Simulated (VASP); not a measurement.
## HfTi9: single point with PBE

HfTi9:

```
Ti Hf
1.0
     7.21230    0.37302    0.23206
     0.37302    7.20342   -0.03351
     0.23206   -0.03351    7.41168
Ti Hf
18 2
Direct
  0.52191 0.38423 0.55109
  0.81606 0.69397 0.66207
  0.06137 0.67299 0.08763
  0.76994 0.43385 0.92033
  0.93426 0.92837 0.36332
  0.89417 0.01598 0.94329
  0.55735 0.10519 0.75120
  0.47752 0.86486 0.43429
  0.40995 0.45390 0.09351
  0.08939 0.31215 0.14691
  0.19030 0.37263 0.79257
  0.67029 0.74955 0.06808
  0.13616 0.87907 0.73101
  0.76548 0.52461 0.29856
  0.46590 0.68206 0.78641
  0.59817 0.17458 0.24695
  0.20351 0.59097 0.47467
  0.87258 0.22260 0.59015
  0.29320 0.95956 0.07620
  0.24393 0.17611 0.46552
```

```yaml
Program: VASP 6.6.1
Task: single point
Functional: PBE
Potentials_or_basis: VASP PAW PBE potentials, release 64 (Ti_sv, Hf_pv)
Cutoff: 400 eV
k_mesh: 1 × 1 × 1, shifted
Occupations: fermi-dirac, width 0.1 eV
Spin: no spin polarisation
Dipole_correction: no
Further_INCAR_settings: ALGO = Normal; EDIFF = 1e-06; NBANDS = 134; ISYM = 0
```

```
Pressure      : -3.9 GPa
Largest force : 1.884 eV/Å
```

Forces on the atoms (eV/Å):
```
Ti   0.056  0.759 -0.007
Ti   0.408  0.589 -0.030
Ti  -0.144 -0.711 -0.782
Ti  -0.208 -1.633 -0.431
Ti   0.289 -0.432 -0.444
Ti  -0.912  1.208  0.858
Ti  -0.360 -1.226  1.112
Ti   1.142 -1.223  0.056
Ti   0.794  0.702  0.211
Ti  -1.201 -0.629  0.346
Ti  -0.066 -0.033  0.291
Ti  -0.546  1.790  0.218
Ti   0.454 -0.167 -0.862
Ti  -0.115 -0.409  0.976
Ti  -0.194  0.529 -0.339
Ti   0.641 -1.041 -0.324
Ti  -0.808  0.314 -0.856
Ti   0.317  0.971  0.010
Hf   0.963  0.584  0.146
Hf  -0.510  0.059 -0.149
```

Stress tensor (GPa, compression positive):
```
-3.44 -1.65 -0.72
-1.65 -4.06 -0.51
-0.72 -0.51 -4.11
```

Levels at points of the mesh, in eV from the Fermi level:
```
           k point  band 115  band 116  band 117  band 118  band 119  band 120  band 121  band 122
(0.25, 0.25, 0.25)     -0.24     -0.17     -0.07     -0.03      0.02      0.08      0.19      0.22
```

Run time: 3.1 min on 1 thread of Intel(R) Xeon(R) Processor (Emerald Rapids), with other jobs on the host, peak memory 0.32 GiB.

Caveat: the k points lie up to 0.88 Å⁻¹ apart, too coarse for converged energies, forces and pressures; the atoms stand as in a frame of molecular dynamics; spin-orbit coupling is left out, which moves the levels of the heavy elements.
